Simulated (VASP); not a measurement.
# Al3Pd (Pm-3m) in VASP: a series of runs

Runs on Al3Pd. Level: PBE. Tasks: single point.

Program: VASP 6.6.1. These are calculated values, not measurements. Logs are shortened: lines on timing, memory, paths and dates and some standing lists are left out, and cuts for length are marked.

## Step 1: The cell of the first run

It takes space group Pm-3m (No. 221, cubic). Conventional cell: a = 4.756 Å, b = 4.756 Å, c = 4.756 Å, α = 90.00°, β = 90.00°, γ = 90.00°. Pd (site symmetry m-3m) has 6 Al at 2.38 Å within 3.1 Å. Al (site symmetry 4/mmm) has 2 Pd at 2.38 Å within 3.1 Å.

## Step 2: Single point, PBE

Input file INCAR:

```
SYSTEM = Al3Pd
PREC = Accurate
ENCUT = 500
EDIFF = 1E-6
ISMEAR = 1
SIGMA = 0.05
LREAL = .False.
LASPH = .True.
NELM = 120
ALGO = Normal
ISIF = 2
LWAVE = .False.
LCHARG = .False.
GGA = PE
NBANDS = 18
GGA_COMPAT = .False.
```

Input file KPOINTS:

```
regular mesh
0
Gamma
  6 6 6
  0 0 0
```

Input file POSCAR:

```
Al3Pd
1.0
    4.7555308377      0.0000000000      0.0000000000
    0.0000000000      4.7555308377      0.0000000000
    0.0000000000      0.0000000000      4.7555308377
Pd Al
1 3
Direct
    0.0000000000      0.0000000000      0.0000000000
    0.5000000000      0.0000000000      0.0000000000
    0.0000000000      0.0000000000      0.5000000000
    0.0000000000      0.5000000000      0.0000000000
```

Potentials or basis: VASP PAW PBE potentials, release 64 (Pd, Al).

Launch:

```console
> cat potpaw_PBE.64/Pd/POTCAR potpaw_PBE.64/Al/POTCAR > POTCAR
> mpirun -np 1 vasp_std > vasp.out
```

OUTCAR:

```text
SYSTEM = Al3Pd
   PREC = Accurate
   ENCUT = 500
   EDIFF = 1E-6
   ISMEAR = 1
   LREAL = .False.
   LASPH = .True.
   NELM = 120
   ISIF = 2
   GGA = PE

 ion  position               nearest neighbor table
   1  0.000  0.000  0.000-   2 2.38   3 2.38   4 2.38   3 2.38   4 2.38   2 2.38
   2  0.500  0.000  0.000-   1 2.38   1 2.38   4 3.36   3 3.36   4 3.36   3 3.36   3 3.36   4 3.36
                             3 3.36   4 3.36
   3  0.000  0.000  0.500-   1 2.38   1 2.38   4 3.36   2 3.36   2 3.36   4 3.36   4 3.36   4 3.36
                             2 3.36   2 3.36
   4  0.000  0.500  0.000-   1 2.38   1 2.38   3 3.36   3 3.36   2 3.36   2 3.36   3 3.36   3 3.36
                             2 3.36   2 3.36

  LATTYP: Found a simple cubic cell.
 ALAT       =     4.7555308377

  Lattice vectors:

 A1 = (   4.7555308377,   0.0000000000,   0.0000000000)
 A2 = (   0.0000000000,   4.7555308377,   0.0000000000)
 A3 = (   0.0000000000,   0.0000000000,   4.7555308377)

Analysis of symmetry for initial positions (statically):
=====================================================================
 Subroutine PRICEL returns:
 Original cell was already a primitive cell.

 Routine SETGRP: Setting up the symmetry group for a
 simple cubic supercell.

 Subroutine GETGRP returns: Found 48 space group operations
 (whereof 48 operations were pure point group operations)
 out of a pool of 48 trial point group operations.

The static configuration has the point symmetry O_h .

Analysis of symmetry for dynamics (positions and initial velocities):
=====================================================================
 Subroutine PRICEL returns:
 Original cell was already a primitive cell.

 Routine SETGRP: Setting up the symmetry group for a
 simple cubic supercell.

 Subroutine GETGRP returns: Found 48 space group operations
 (whereof 48 operations were pure point group operations)
 out of a pool of 48 trial point group operations.

The dynamic configuration has the point symmetry O_h .

 Subroutine INISYM returns: Found 48 space group operations
 (whereof 48 operations are pure point group operations),
 and found     1 'primitive' translations

----------------------------------------------------------------------------------------

                                     Primitive cell

  volume of cell :     107.5467

[... 86 lines left out ...]
   NELM   =    120;   NELMIN=  2; NELMDL= -5     # of ELM steps
   EDIFF  = 0.1E-05   stopping-criterion for ELM
   LREAL  =      F    real-space projection
   EDIFFG = 0.1E-04   stopping-criterion for IOM
   NSW    =      0    number of steps for IOM
   IBRION =     -1    ionic relax: 0-MD 1-quasi-New 2-CG
   NFREE  =      0    steps in history (QN), initial steepest desc. (CG)
   ISIF   =      2    stress and relaxation
   ISYM   =      2    0-nonsym 1-usesym 2-fastsym
   POTIM  = 0.5000    time-step for ionic-motion
   TEBEG  =    0.0;   TEEND  =   0.0 temperature during run
   PSTRESS=    0.0 pullay stress
   NELECT =      19.0000    total number of electrons
   NUPDOWN=      -1.0000    fix difference up-down
   EMIN   =  10.00;   EMAX   =-10.00  energy-range for DOS
   EFERMI =   0.00;   METHOD = LEGACY
   ISMEAR =     1;   SIGMA  =   0.05  broadening in eV -4-tet -1-fermi 0-gaus
   EFERMI_NEDOS =   21; number of points for ismear=-14 and -15
   IALGO  =     38    algorithm
   IMIX   =      4    mixing-type and parameters
     AMIX     =   0.40;   BMIX     =  1.00
     AMIX_MAG =   1.60;   BMIX_MAG =  1.00
  volume/ion in A,a.u.               =      26.89       181.44
  Fermi-wavevector in a.u.,A,eV,Ry     =   0.918601  1.735905 11.480980  0.843828
  Thomas-Fermi vector in A             =   2.043701
   LORBIT       =      0    0 simple, 1 ext, 2 COOP (PROOUT), +10 PAW based schemes
   GGA     = PE    functional components
   LHFCALC =     F    Hartree Fock is set to
   AEXX    =    0.0000 exact exchange contribution
   IVDW    =     0    specifies the selected vdW correction
   LEPSILON=     F    determine dielectric tensor
   LRPA    =     F    only Hartree local field effects (RPA)
 non-spin polarized calculation
 Methfessel and Paxton  Order N= 1 SIGMA  =   0.05
  energy-cutoff  :      500.00
  volume of cell :      107.55
 maximum number of plane-waves:      2800
 NGX is ok and might be reduce to    36

 number of electron      18.9999998 magnetization

 Free energy of the ion-electron system (eV)
  ---------------------------------------------------
  ext. energy  EPLUGINS =         0.00000000
  ---------------------------------------------------
  free energy    TOTEN  =       -16.15329051 eV

  energy without entropy =      -16.15108061  energy(sigma->0) =      -16.15255388

 E-fermi :   4.1058     XC(G=0):  -8.3501

 val. band max:        4.1014905892   @ k =   0.5000   0.5000   0.3333
 cond. band min:       4.1094173625   @ k =   0.0000   0.0000   0.0000
 fundamental gap:      0.0079267732
 Fermi energy:         4.1057767920

 k-point     1 :       0.0000    0.0000    0.0000
  band No.  band energies     occupation
      1      -4.3514      2.00000
      2      -2.1139      2.00000
      3      -2.1139      2.00000
      4      -0.5611      2.00000
      5      -0.5611      2.00000
      6      -0.5611      2.00000
[... 397 lines left out ...]
      5      -1.0496      2.00000
      6      -0.7367      2.00000
[... 10 lines left out ...]
     17      12.8585      0.00000
     18      12.8597      0.00000

------------------------ aborting loop because EDIFF is reached ----------------------------------------

  FORCE on cell =-STRESS in cart. coord.  units (eV):
  Direction    XX          YY          ZZ          XY          YZ          ZX
  --------------------------------------------------------------------------------------
  -------------------------------------------------------------------------------------
  Total       -0.0134410     -0.0134410     -0.0134410      0.0000000      0.0000000     -0.0000000
  in kB       -0.2002375     -0.2002375     -0.2002375      0.0000000      0.0000000     -0.0000000
  external PRESSURE =      -0.2002375 kB  Pullay stress =       0.0000000 kB

 VOLUME and BASIS-vectors are now :
 -----------------------------------------------------------------------------
  energy-cutoff  :      500.00
  volume of cell :      107.55
      direct lattice vectors                 reciprocal lattice vectors
     4.755530838  0.000000000  0.000000000     0.210281467  0.000000000  0.000000000
     0.000000000  4.755530838  0.000000000     0.000000000  0.210281467  0.000000000
     0.000000000  0.000000000  4.755530838     0.000000000  0.000000000  0.210281467

 POSITION                                       TOTAL-FORCE (eV/Angst)
 -----------------------------------------------------------------------------------
      0.00000      0.00000      0.00000         0.000000      0.000000      0.000000
      2.37777      0.00000      0.00000         0.000000      0.000000      0.000000
      0.00000      0.00000      2.37777         0.000000      0.000000      0.000000
      0.00000      2.37777      0.00000         0.000000      0.000000      0.000000
 -----------------------------------------------------------------------------------
    total drift:                                0.000000     -0.000000     -0.000000

  FREE ENERGIE OF THE ION-ELECTRON SYSTEM (eV)
  ---------------------------------------------------
  free  energy   TOTEN  =       -16.1532905110 eV

  energy  without entropy=      -16.1510806100  energy(sigma->0) =      -16.15255388
```

OSZICAR:

```text
N       E                     dE             d eps       ncg     rms          rms(c)
DAV:   1     0.598430900024E+02    0.59843E+02   -0.66683E+03   720   0.789E+02
DAV:   2    -0.144919609497E+02   -0.74335E+02   -0.69363E+02   860   0.149E+02
DAV:   3    -0.169866390099E+02   -0.24947E+01   -0.24758E+01   886   0.276E+01
DAV:   4    -0.170216012916E+02   -0.34962E-01   -0.34878E-01   918   0.354E+00
DAV:   5    -0.170224935248E+02   -0.89223E-03   -0.89221E-03   866   0.533E-01    0.717E+00
DAV:   6    -0.164125101095E+02    0.60998E+00   -0.62298E-01   750   0.622E+00    0.283E+00
DAV:   7    -0.161780514225E+02    0.23446E+00   -0.30007E-01   760   0.325E+00    0.132E+00
DAV:   8    -0.161516452692E+02    0.26406E-01   -0.12290E-01   826   0.305E+00    0.366E-01
DAV:   9    -0.161527453786E+02   -0.11001E-02   -0.39544E-03   832   0.416E-01    0.150E-01
DAV:  10    -0.161532178763E+02   -0.47250E-03   -0.60332E-04   758   0.120E-01    0.276E-02
DAV:  11    -0.161532610441E+02   -0.43168E-04   -0.51261E-05   812   0.456E-02    0.150E-02
DAV:  12    -0.161532890568E+02   -0.28013E-04   -0.54119E-05   756   0.322E-02    0.493E-03
DAV:  13    -0.161532903720E+02   -0.13152E-05   -0.24700E-06   730   0.690E-03    0.221E-03
DAV:  14    -0.161532905110E+02   -0.13898E-06   -0.36998E-07   530   0.458E-03
   1 F= -.16153291E+02 E0= -.16152554E+02  d E =-.220990E-02
```

It took 34 s on 1 thread of Intel Xeon 8481C, shared host; peak memory 0.21 GiB.

Results:

```
Free energy            : -16.1533 eV
Pressure               : 0.0 GPa
Band gap on the k mesh : zero (an odd number of electrons rules out a gap without spin polarisation)
```

## Step 3: Single point, PBE

This run uses another cell than the first one, of 15.86 Å³/atom.

Input file INCAR:

```
SYSTEM = Al3Pd
  PREC = Accurate
  ENCUT = 500
  EDIFF = 1E-6
  ISMEAR = 1
  SIGMA = 0.05
  LREAL = .FALSE.
  LASPH = .TRUE.
  NELM = 120
  ALGO = Normal
  ISIF = 2
  LWAVE = .FALSE.
  LCHARG = .FALSE.
  GGA = PE
  NBANDS = 18
  GGA_COMPAT = .FALSE.
```

Input file KPOINTS:

```
Automatic mesh
0
G
  6 6 6
  0 0 0
```

Input file POSCAR:

```
Al3Pd
1.0
    3.9886457967      0.0000000000      0.0000000000
    0.0000000000      3.9886457967      0.0000000000
    0.0000000000      0.0000000000      3.9886457967
Pd Al
1 3
Direct
    0.0000000000      0.0000000000      0.0000000000
    0.0000000000      0.5000000000      0.5000000000
    0.5000000000      0.0000000000      0.5000000000
    0.5000000000      0.5000000000      0.0000000000
```

Potentials or basis: VASP PAW PBE potentials, release 64 (Pd, Al).

Launch:

```console
> cat potpaw_PBE.64/Pd/POTCAR potpaw_PBE.64/Al/POTCAR > POTCAR
> mpirun -np 1 vasp_std > vasp.out
```

Wall time 17 s (1 thread of Intel Xeon 8481C, shared host); peak memory 0.17 GiB.

It converged, with:

| Item | Value |
| --- | --- |
| Free energy | -17.8359 eV |
| Pressure | -2.1 GPa |
| Band gap on the k mesh | zero (an odd number of electrons rules out a gap without spin polarisation) |

Levels at points of the mesh, in eV from the Fermi level:
```tsv
k point	band 7	band 8	band 9	band 10	band 11	band 12
(0.00, 0.00, 0.00)	-2.17	-2.17	-2.17	0.22	1.69	1.69
(0.50, 0.00, 0.00)	-2.98	0.63	0.63	1.04	1.18	1.18
(0.50, 0.50, 0.00)	-3.02	-2.65	-2.39	1.20	3.57	3.57
(0.50, 0.50, 0.50)	-3.53	-3.00	-3.00	-1.10	-0.65	-0.65
```

## Step 4: Single point, PBE

This run uses another cell than the first one, of 27.42 Å³/atom.

Input file INCAR:

```
  ALGO = Normal
  EDIFF = 1E-6
  ENCUT = 500
  GGA = PE
  GGA_COMPAT = F
  ISIF = 2
  ISMEAR = 1
  LASPH = T
  LCHARG = F
  LREAL = F
  LWAVE = F
  NBANDS = 18
  NELM = 120
  PREC = Accurate
  SIGMA = 0.05
```

Input file KPOINTS:

```
k-points
0
Gamma
  5 5 5
```

Input file POSCAR:

```
Al3Pd
1.0
    4.7870253372      0.0000000000      0.0000000000
    0.0000000000      4.7870253372      0.0000000000
    0.0000000000      0.0000000000      4.7870253372
Pd Al
1 3
Direct
    0.0000000000      0.0000000000      0.0000000000
    0.5000000000      0.0000000000      0.0000000000
    0.0000000000      0.0000000000      0.5000000000
    0.0000000000      0.5000000000      0.0000000000
```

Potentials or basis: VASP PAW PBE potentials, release 64 (Pd, Al).

Launch:

```console
> cat potpaw_PBE.64/Pd/POTCAR potpaw_PBE.64/Al/POTCAR > POTCAR
> mpirun -np 1 vasp_std > vasp.out
```

OUTCAR:

```text
EDIFF = 1E-6
   ENCUT = 500
   GGA = PE
   ISIF = 2
   ISMEAR = 1
   LASPH = T
   LREAL = F
   NELM = 120
   PREC = Accurate

 ion  position               nearest neighbor table
   1  0.000  0.000  0.000-   2 2.39   3 2.39   4 2.39   3 2.39   4 2.39   2 2.39
   2  0.500  0.000  0.000-   1 2.39   1 2.39
   3  0.000  0.000  0.500-   1 2.39   1 2.39
   4  0.000  0.500  0.000-   1 2.39   1 2.39

[... 391 lines left out ...]

  FORCE on cell =-STRESS in cart. coord.  units (eV):
  Direction    XX          YY          ZZ          XY          YZ          ZX
  --------------------------------------------------------------------------------------
  -------------------------------------------------------------------------------------
  Total       -0.7449592     -0.7449592     -0.7449592      0.0000000     -0.0000000      0.0000000
  in kB      -10.8804254    -10.8804254    -10.8804254      0.0000000     -0.0000000      0.0000000
  external PRESSURE =     -10.8804254 kB  Pullay stress =       0.0000000 kB

 VOLUME and BASIS-vectors are now :
 -----------------------------------------------------------------------------
  energy-cutoff  :      500.00
  volume of cell :      109.70
      direct lattice vectors                 reciprocal lattice vectors
     4.787025337  0.000000000  0.000000000     0.208897996  0.000000000  0.000000000
     0.000000000  4.787025337  0.000000000     0.000000000  0.208897996  0.000000000
     0.000000000  0.000000000  4.787025337     0.000000000  0.000000000  0.208897996

 POSITION                                       TOTAL-FORCE (eV/Angst)
 -----------------------------------------------------------------------------------
      0.00000      0.00000      0.00000         0.000000      0.000000      0.000000
      2.39351      0.00000      0.00000         0.000000      0.000000      0.000000
      0.00000      0.00000      2.39351         0.000000      0.000000      0.000000
      0.00000      2.39351      0.00000         0.000000      0.000000      0.000000
 -----------------------------------------------------------------------------------
    total drift:                                0.000000     -0.000000     -0.000000

  FREE ENERGIE OF THE ION-ELECTRON SYSTEM (eV)
  ---------------------------------------------------
  free  energy   TOTEN  =       -16.1572904175 eV

  energy  without entropy=      -16.1571740073  energy(sigma->0) =      -16.15725161
```

OSZICAR:

```text
N       E                     dE             d eps       ncg     rms          rms(c)
DAV:   1     0.585579285362E+02    0.58558E+02   -0.64305E+03   360   0.773E+02
DAV:   2    -0.147865436954E+02   -0.73344E+02   -0.69270E+02   406   0.155E+02
DAV:   3    -0.169929787792E+02   -0.22064E+01   -0.21887E+01   456   0.265E+01
DAV:   4    -0.170268497403E+02   -0.33871E-01   -0.33870E-01   444   0.345E+00
DAV:   5    -0.170274942183E+02   -0.64448E-03   -0.64446E-03   408   0.432E-01    0.701E+00
DAV:   6    -0.164164551863E+02    0.61104E+00   -0.61384E-01   380   0.616E+00    0.279E+00
DAV:   7    -0.161803742108E+02    0.23608E+00   -0.31494E-01   390   0.330E+00    0.128E+00
DAV:   8    -0.161552126882E+02    0.25162E-01   -0.11936E-01   416   0.305E+00    0.372E-01
DAV:   9    -0.161565614396E+02   -0.13488E-02   -0.39902E-03   412   0.420E-01    0.153E-01
DAV:  10    -0.161571847910E+02   -0.62335E-03   -0.71922E-04   372   0.131E-01    0.270E-02
DAV:  11    -0.161572521827E+02   -0.67392E-04   -0.73643E-05   412   0.553E-02    0.137E-02
DAV:  12    -0.161572887723E+02   -0.36590E-04   -0.72669E-05   374   0.382E-02    0.452E-03
DAV:  13    -0.161572902601E+02   -0.14878E-05   -0.30616E-06   384   0.752E-03    0.222E-03
DAV:  14    -0.161572904175E+02   -0.15735E-06   -0.41577E-07   268   0.519E-03
   1 F= -.16157290E+02 E0= -.16157252E+02  d E =-.116410E-03
```

It took 16 s on 1 thread of Intel Xeon 8481C, shared host; peak memory 0.21 GiB.

What came out:

* Free energy: -16.1573 eV
* Pressure: -1.1 GPa
* Band gap on the k mesh: zero (an odd number of electrons rules out a gap without spin polarisation)

## Step 5: Single point, PBE

Input file INCAR:

```
SYSTEM = Al3Pd
PREC = Accurate ; ENCUT = 500
EDIFF = 1E-6 ; ISMEAR = 1
SIGMA = 0.05 ; LREAL = .FALSE.
LASPH = .TRUE. ; NELM = 120
ALGO = Normal ; ISIF = 2
LWAVE = .FALSE. ; LCHARG = .TRUE.
GGA = PE ; LELF = .TRUE.
LVHAR = .TRUE. ; NBANDS = 18
GGA_COMPAT = .FALSE.
```

Input file KPOINTS:

```
regular mesh
0
G
  5 5 5
  0 0 0
```

Input file POSCAR:

```
Al3Pd
1.0
    4.7555308377      0.0000000000      0.0000000000
    0.0000000000      4.7555308377      0.0000000000
    0.0000000000      0.0000000000      4.7555308377
Pd Al
1 3
Direct
    0.0000000000      0.0000000000      0.0000000000
    0.5000000000      0.0000000000      0.0000000000
    0.0000000000      0.0000000000      0.5000000000
    0.0000000000      0.5000000000      0.0000000000
```

Launch:

```console
> cat potpaw_PBE.64/Pd/POTCAR potpaw_PBE.64/Al/POTCAR > POTCAR
> mpirun -np 1 vasp_std > vasp.out
```

Wall time 16 s (1 thread of Intel Xeon 8481C, shared host); peak memory 0.2 GiB.

It converged, with:

| Quantity | Value |
| --- | --- |
| Free energy | -16.1645 eV |
| Pressure | 0.0 GPa |
| Band gap on the k mesh | zero (an odd number of electrons rules out a gap without spin polarisation) |

Levels at points of the mesh, in eV from the Fermi level:
```
           k point  band 6  band 7  band 8  band 9  band 10  band 11  band 12  band 13
(0.00, 0.00, 0.00)   -4.77   -1.91   -1.91   -1.91    -0.11    -0.11     1.45     3.43
```

## Step 6: Summary

| cell | k mesh | gap on the mesh (eV) | pressure (GPa) |
| --- | --- | --- | --- |
| a = 4.756 Å, 4 atoms, atomic positions A | 6 × 6 × 6 | none | 0.0 |
| a = 3.989 Å, 4 atoms, atomic positions B | 6 × 6 × 6 | none | -2.1 |
| a = 4.787 Å, 4 atoms, atomic positions A | 5 × 5 × 5 | none | -1.1 |
| a = 4.756 Å, 4 atoms, atomic positions A | 5 × 5 × 5 | none | 0.0 |

Alike in all rows: task single point; level PBE; potentials or basis VASP PAW PBE potentials, release 64 (Pd, Al); no spin polarisation; cutoff (eV) 500; smearing methfessel-paxton 0.05 eV.

Absolute energies hang on the potentials; compare differences alone.

The gap in the log of VASP goes by the Fermi energy; the results here count the filled bands.